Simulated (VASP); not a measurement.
Here is a VASP 6.6.1 calculation.

INCAR

```
SYSTEM = Ge
ALGO = Normal
EDIFF = 1E-6
ENCUT = 500
GGA = PE
GGA_COMPAT = .FALSE.
ISIF = 2
ISMEAR = -1
LASPH = .TRUE.
LCHARG = .FALSE.
LREAL = .FALSE.
LWAVE = .FALSE.
NBANDS = 21
NELM = 120
PREC = Accurate
SIGMA = 0.05
```

Contents of KPOINTS:

```
k-points
0
G
  9 9 9
  0 0 0
```

File POSCAR:

```
Ge
1.0
    0.0000000000      2.8744485395      2.8744485395
    2.8744485395      0.0000000000      2.8744485395
    2.8744485395      2.8744485395      0.0000000000
Ge
2
Direct
   -0.1250000000     -0.1250000000     -0.1250000000
    0.1250000000      0.1250000000      0.1250000000
```

Potentials or basis: VASP PAW PBE potentials, release 64 (Ge_d).

Launch:

```sh
$ cat potpaw_PBE.64/Ge_d/POTCAR > POTCAR
$ mpirun -np 1 vasp_std > vasp.out
```

Task: Estimate the pressure.

Result: 0.2 GPa.

Task: Predict the band gap on the k mesh.

Result: Zero (filled and empty bands touch).

Caveat: semilocal functionals underestimate gaps, and a narrow one can read as zero.

Time and hardware: the PBE single point behind this (2 atoms in its input) took 78 s (wall time) on one MPI rank of Intel Xeon 8481C. The host was shared with other jobs, which can slow a run.
